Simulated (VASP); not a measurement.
Set up this calculation in VASP 6.6.1, as the native input.

```yaml
Task: single point
Functional: PBE
Dispersion: D3(BJ)
Potentials_or_basis: VASP PAW PBE potentials, release 64 (Rb_sv, Hg, H, F)
Cutoff: 520 eV
k_mesh: 6 × 6 × 2
Occupations: gaussian, width 0.1 eV
Spin: no spin polarisation
Dipole_correction: no
Further_INCAR_settings: ALGO = Normal; EDIFF = 1e-06; NBANDS = 32
```

The structure of Rb2HgHF2 lies in POSCAR:

```
Rb2HgHF2
1.0
    3.6546036952      0.0000000000      0.0000000000
    0.0000000000      3.6546036952      0.0000000000
    0.0000000000      0.0000000000     12.6995954977
Rb Hg H F
2 1 1 2
Direct
    0.0000000000      0.0000000000      0.1354568201
    0.0000000000      0.0000000000      0.8645431799
    0.0000000000      0.0000000000      0.5000000000
    0.5000000000      0.5000000000      0.0000000000
    0.0000000000      0.0000000000      0.6769594416
    0.0000000000      0.0000000000      0.3230405584
```

One way to write it, as run:

INCAR

```
ALGO = Normal
EDIFF = 1E-6
ENCUT = 520
GGA = PE
ISIF = 2
ISMEAR = 0
IVDW = 12
LASPH = True
LCHARG = False
LREAL = False
LWAVE = False
NBANDS = 32
NELM = 100
PREC = Accurate
SIGMA = 0.1
```

KPOINTS

```
k-points
0
Gamma
  6 6 2
```

Potentials or basis: VASP PAW PBE potentials, release 64 (Rb_sv, Hg, H, F).

Command:

```console
$ cat potpaw_PBE.64/Rb_sv/POTCAR potpaw_PBE.64/Hg/POTCAR potpaw_PBE.64/H/POTCAR potpaw_PBE.64/F/POTCAR > POTCAR
$ mpirun -np 1 vasp_std > vasp.out
```

It gave:

The pressure is 0.2 GPa, the largest force is 0.043 eV/Å and the band gap on the k mesh is zero (an odd number of electrons rules out a gap without spin polarisation). The dispersion energy per atom is -0.119 eV.

Caveat: spin-orbit coupling is left out, which moves the levels of the heavy elements; an odd number of electrons without spin polarisation forces a metal; a magnetic or distorted state may lie lower.

It took 100 s on 1 thread of Intel(R) Xeon(R) Platinum 8488C (Sapphire Rapids), with other jobs on the host, peak memory 0.32 GiB.
